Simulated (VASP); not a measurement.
# Ta2C (P-3m1) in VASP: single point with PBEsol

Aim: the single point of Ta2C with PBEsol.

All numbers are computed with VASP 6.6.1; they aren't measurements. Logs are shortened: lines on timing, memory, paths and dates and some standing lists are left out, and cuts for length are marked.

**1. The cell of the first run**

The structure is trigonal, space group P-3m1 (No. 164). Conventional cell: a = 3.095 Å, b = 3.095 Å, c = 4.923 Å, α = 90.00°, β = 90.00°, γ = 120.00°. Within 2.9 Å of Ta (site symmetry 3m) lie 3 C at 2.18 Å. C (site symmetry -3m) has 6 Ta at 2.18 Å within 2.9 Å.

**2. Single point, PBEsol**

Input file INCAR:

```
SYSTEM = Ta2C
ALGO = Normal ; EDIFF = 1E-6
ENCUT = 600 ; GGA = PS
GGA_COMPAT = .FALSE. ; ISIF = 2
ISMEAR = 0 ; LASPH = .TRUE.
LCHARG = .FALSE. ; LREAL = .FALSE.
LWAVE = .FALSE. ; NBANDS = 20
NELM = 120 ; PREC = Accurate
SIGMA = 0.1
```

Input file KPOINTS:

```
k-points
0
G
  15 15 8
  0 0 0
```

Input file POSCAR:

```
Ta2C
1.0
    3.0950175939      0.0000000000      0.0000000000
   -1.5475087969      2.6803638614      0.0000000000
    0.0000000000      0.0000000000      4.9225540597
Ta C
2 1
Direct
    0.3333333333      0.6666666667      0.2530520701
    0.6666666667      0.3333333333      0.7469479299
    0.0000000000      0.0000000000      0.0000000000
```

Potentials or basis: VASP PAW PBE potentials, release 64 (Ta_pv, C).

The run is started by

```
$ cat potpaw_PBE.64/Ta_pv/POTCAR potpaw_PBE.64/C/POTCAR > POTCAR
$ mpirun -np 1 vasp_std > vasp.out
```

OUTCAR:

```text
SYSTEM = Ta2C
   EDIFF = 1E-6
   ENCUT = 600
   GGA = PS
   ISIF = 2
   ISMEAR = 0
   LASPH = .TRUE.
   LREAL = .FALSE.
   NELM = 120
   PREC = Accurate

 ion  position               nearest neighbor table
   1  0.333  0.667  0.253-   3 2.18   3 2.18   3 2.18   2 3.02   2 3.02   2 3.02   2 3.07   2 3.07
                             2 3.07
   2  0.667  0.333  0.747-   3 2.18   3 2.18   3 2.18   1 3.02   1 3.02   1 3.02   1 3.07   1 3.07
                             1 3.07
   3  0.000  0.000  0.000-   1 2.18   2 2.18   1 2.18   2 2.18   2 2.18   1 2.18

  LATTYP: Found a hexagonal cell.
 ALAT       =     3.0950175939
 C/A-ratio  =     1.5904769231

  Lattice vectors:

 A1 = (   3.0950175939,   0.0000000000,   0.0000000000)
 A2 = (  -1.5475087969,   2.6803638614,   0.0000000000)
 A3 = (   0.0000000000,   0.0000000000,   4.9225540597)

Analysis of symmetry for initial positions (statically):
=====================================================================
 Subroutine PRICEL returns:
 Original cell was already a primitive cell.

 Routine SETGRP: Setting up the symmetry group for a
 hexagonal supercell.

 Subroutine GETGRP returns: Found 12 space group operations
 (whereof 12 operations were pure point group operations)
 out of a pool of 24 trial point group operations.

The static configuration has the point symmetry D_3d.

Analysis of symmetry for dynamics (positions and initial velocities):
=====================================================================
 Subroutine PRICEL returns:
 Original cell was already a primitive cell.

 Routine SETGRP: Setting up the symmetry group for a
 hexagonal supercell.

 Subroutine GETGRP returns: Found 12 space group operations
 (whereof 12 operations were pure point group operations)
 out of a pool of 24 trial point group operations.

The dynamic configuration has the point symmetry D_3d.

 Subroutine INISYM returns: Found 12 space group operations
 (whereof 12 operations are pure point group operations),
 and found     1 'primitive' translations

----------------------------------------------------------------------------------------

                                     Primitive cell

  volume of cell :      40.8364

  direct lattice vectors                    reciprocal lattice vectors
     3.095017594  0.000000000  0.000000000     0.323099940  0.186541838  0.000000000
    -1.547508797  2.680363861  0.000000000     0.000000000  0.373083675  0.000000000
     0.000000000  0.000000000  4.922554060     0.000000000  0.000000000  0.203146576

  length of vectors
     3.095017594  3.095017594  4.922554060     0.373083675  0.373083675  0.203146576

  position of ions in fractional coordinates (direct lattice)
     0.333333333  0.666666667  0.253052070
     0.666666667  0.333333333  0.746947930
     0.000000000  0.000000000  0.000000000

  ion indices of the primitive-cell ions
   primitive index   ion index
                 1           1
                 2           2
                 3           3

----------------------------------------------------------------------------------------

 KPOINTS: k-points

Automatic generation of k-mesh.
 Grid dimensions read from file:
 generate k-points for:   15   15    8

 Generating k-lattice:

  Cartesian coordinates                     Fractional coordinates (reciprocal lattice)
     0.021539996  0.012436123  0.000000000     0.066666667  0.000000000  0.000000000
     0.000000000  0.024872245  0.000000000     0.000000000  0.066666667  0.000000000
     0.000000000  0.000000000  0.025393322     0.000000000  0.000000000  0.125000000

  Length of vectors
     0.024872245  0.024872245  0.025393322

  Shift w.r.t. Gamma in fractional coordinates (k-lattice)
     0.000000000  0.000000000  0.000000000

 Subroutine IBZKPT returns following result:
 ===========================================

 Found    192 irreducible k-points:

 Following reciprocal coordinates:
            Coordinates               Weight
  0.000000  0.000000  0.000000      1.000000
  0.066667  0.000000  0.000000      6.000000
  0.133333  0.000000  0.000000      6.000000
  0.200000  0.000000  0.000000      6.000000
  0.266667  0.000000  0.000000      6.000000
  0.333333  0.000000  0.000000      6.000000
[... 16 lines left out ...]
  0.333333  0.200000  0.000000     12.000000
  0.400000  0.200000  0.000000      6.000000
 [... further k-points ...]
   k-points           NKPTS =    192   k-points in BZ     NKDIM =    192   number of bands    NBANDS=     20
   number of dos      NEDOS =    301   number of ions     NIONS =      3
   total plane-waves  NPLWV =  31360
   dimension x,y,z NGX =    28 NGY =   28 NGZ =   40
   dimension x,y,z NGXF=    56 NGYF=   56 NGZF=   80
   ions per type =               2   1
   NGX,Y,Z   is equivalent  to a cutoff of  15.04, 15.04, 13.51 a.u.
   NGXF,Y,Z  is equivalent  to a cutoff of  30.08, 30.08, 27.02 a.u.
 SYSTEM =  Ta2C
   PREC   = accura    normal or accurate (medium, high low for compatibility)
   ISTART =      0    job   : 0-new  1-cont  2-samecut
   ICHARG =      2    charge: 1-file 2-atom 10-const
   ISPIN  =      1    spin polarized calculation?
   LNONCOLLINEAR =      F non collinear calculations
   LSORBIT =      F    spin-orbit coupling
   LASPH  =      T    aspherical Exc in radial PAW
   ENCUT  =  600.0 eV  44.10 Ry    6.64 a.u.   6.18  6.18  9.83*2*pi/ulx,y,z
   NELM   =    120;   NELMIN=  2; NELMDL= -5     # of ELM steps
   EDIFF  = 0.1E-05   stopping-criterion for ELM
   LREAL  =      F    real-space projection
   EDIFFG = 0.1E-04   stopping-criterion for IOM
   NSW    =      0    number of steps for IOM
   IBRION =     -1    ionic relax: 0-MD 1-quasi-New 2-CG
   NFREE  =      0    steps in history (QN), initial steepest desc. (CG)
   ISIF   =      2    stress and relaxation
   ISYM   =      2    0-nonsym 1-usesym 2-fastsym
   POTIM  = 0.5000    time-step for ionic-motion
   TEBEG  =    0.0;   TEEND  =   0.0 temperature during run
   PSTRESS=    0.0 pullay stress
   NELECT =      26.0000    total number of electrons
   NUPDOWN=      -1.0000    fix difference up-down
   EMIN   =  10.00;   EMAX   =-10.00  energy-range for DOS
   EFERMI =   0.00;   METHOD = LEGACY
   ISMEAR =     0;   SIGMA  =   0.10  broadening in eV -4-tet -1-fermi 0-gaus
   EFERMI_NEDOS =   21; number of points for ismear=-14 and -15
   IALGO  =     38    algorithm
   IMIX   =      4    mixing-type and parameters
     AMIX     =   0.40;   BMIX     =  1.00
     AMIX_MAG =   1.60;   BMIX_MAG =  1.00
  volume/ion in A,a.u.               =      13.61        91.86
  Fermi-wavevector in a.u.,A,eV,Ry     =   1.408370  2.661434 26.987245  1.983507
  Thomas-Fermi vector in A             =   2.530535
   LORBIT       =      0    0 simple, 1 ext, 2 COOP (PROOUT), +10 PAW based schemes
   GGA     = PS    functional components
   LHFCALC =     F    Hartree Fock is set to
   AEXX    =    0.0000 exact exchange contribution
   IVDW    =     0    specifies the selected vdW correction
   LEPSILON=     F    determine dielectric tensor
   LRPA    =     F    only Hartree local field effects (RPA)
 non-spin polarized calculation
 Gauss-broadening in eV      SIGMA  =   0.10
  energy-cutoff  :      600.00
  volume of cell :       40.84
 maximum number of plane-waves:      1387
 NGX is ok and might be reduce to    28

 number of electron      26.0000001 magnetization

 Free energy of the ion-electron system (eV)
  ---------------------------------------------------
  ext. energy  EPLUGINS =         0.00000000
  ---------------------------------------------------
  free energy    TOTEN  =       -36.70746479 eV

  energy without entropy =      -36.70433285  energy(sigma->0) =      -36.70589882

 E-fermi :   6.4884     XC(G=0): -12.9424

 val. band max:        6.4794574444   @ k =   0.0000   0.0000   0.0000
 cond. band min:       6.5077414057   @ k =  -0.1333   0.3333   0.2500
 fundamental gap:      0.0282839613
 Fermi energy:         6.4884403691

 k-point     1 :       0.0000    0.0000    0.0000
  band No.  band energies     occupation
      1     -28.2882      2.00000
      2     -27.5796      2.00000
      3     -27.5796      2.00000
      4     -27.4629      2.00000
      5     -27.4629      2.00000
      6     -27.3739      2.00000
[... 12 lines left out ...]
     19       9.4031      0.00000
     20      14.0551      0.00000

 k-point     2 :       0.0667    0.0000    0.0000
  band No.  band energies     occupation
      1     -28.2756      2.00000
      2     -27.6075      2.00000
      3     -27.5895      2.00000
      4     -27.4903      2.00000
      5     -27.4655      2.00000
      6     -27.3786      2.00000
[... 12 lines left out ...]
     19       9.9203      0.00000
     20      14.1934      0.00000

 k-point     3 :       0.1333    0.0000    0.0000
  band No.  band energies     occupation
      1     -28.2390      2.00000
      2     -27.6858      2.00000
      3     -27.6162      2.00000
      4     -27.5664      2.00000
      5     -27.4738      2.00000
      6     -27.3931      2.00000
[... 12 lines left out ...]
     19      10.9385      0.00000
     20      14.1731      0.00000

 k-point     4 :       0.2000    0.0000    0.0000
  band No.  band energies     occupation
      1     -28.1819      2.00000
      2     -27.8005      2.00000
      3     -27.6749      2.00000
      4     -27.6535      2.00000
      5     -27.4878      2.00000
      6     -27.4181      2.00000
[... 429 lines left out ...]
 k-point    23 :       0.3333    0.2000    0.0000
  band No.  band energies     occupation
      1     -28.1376      2.00000
      2     -27.9887      2.00000
      3     -27.8595      2.00000
      4     -27.8470      2.00000
      5     -27.6830      2.00000
      6     -27.6118      2.00000
[... 12 lines left out ...]
     19      12.1564      0.00000
     20      13.7026      0.00000

 k-point    24 :       0.4000    0.2000    0.0000
  band No.  band energies     occupation
      1     -28.1564      2.00000
      2     -27.9810      2.00000
      3     -27.8802      2.00000
      4     -27.8241      2.00000
      5     -27.6915      2.00000
      6     -27.6392      2.00000
[... 12 lines left out ...]
     19      12.2799      0.00000
     20      13.9616      0.00000

 [... further k-points ...]

------------------------ aborting loop because EDIFF is reached ----------------------------------------

  FORCE on cell =-STRESS in cart. coord.  units (eV):
  Direction    XX          YY          ZZ          XY          YZ          ZX
  --------------------------------------------------------------------------------------
  -------------------------------------------------------------------------------------
  Total        0.1036999      0.1036999      0.0818174      0.0000000      0.0000000     -0.0000000
  in kB        4.0685663      4.0685663      3.2100273      0.0000000      0.0000000     -0.0000000
  external PRESSURE =       3.7823866 kB  Pullay stress =       0.0000000 kB

 VOLUME and BASIS-vectors are now :
 -----------------------------------------------------------------------------
  energy-cutoff  :      600.00
  volume of cell :       40.84
      direct lattice vectors                 reciprocal lattice vectors
     3.095017594  0.000000000  0.000000000     0.323099940  0.186541838  0.000000000
    -1.547508797  2.680363861  0.000000000     0.000000000  0.373083675  0.000000000
     0.000000000  0.000000000  4.922554060     0.000000000  0.000000000  0.203146576

 POSITION                                       TOTAL-FORCE (eV/Angst)
 -----------------------------------------------------------------------------------
     -0.00000      1.78691      1.24566        -0.000000     -0.000000      0.038487
      1.54751      0.89345      3.67689         0.000000      0.000000     -0.038487
      0.00000      0.00000      0.00000         0.000000      0.000000      0.000000
 -----------------------------------------------------------------------------------
    total drift:                               -0.000000      0.000000      0.000000

  FREE ENERGIE OF THE ION-ELECTRON SYSTEM (eV)
  ---------------------------------------------------
  free  energy   TOTEN  =       -36.7074647869 eV

  energy  without entropy=      -36.7043328476  energy(sigma->0) =      -36.70589882
```

It took 3.7 min on 1 thread of Intel Xeon 8481C, shared host; peak memory 0.31 GiB.

Results:

```
Free energy            : -36.7075 eV
Pressure               : 0.4 GPa
Largest force          : 0.038 eV/Å
Band gap on the k mesh : zero (bands 13 and 14 overlap by 0.80 eV)
```

Forces in eV/Å, atoms in the order of the input:
```
Ta   0.000  0.000  0.038
Ta   0.000  0.000 -0.038
C    0.000  0.000  0.000
```

Caveat: the PAW data sets were made with another functional, which shifts forces and pressure a little; spin-orbit coupling is left out, which moves the levels of the heavy elements.

The gap in the log of VASP goes by the Fermi energy; the results here count the filled bands.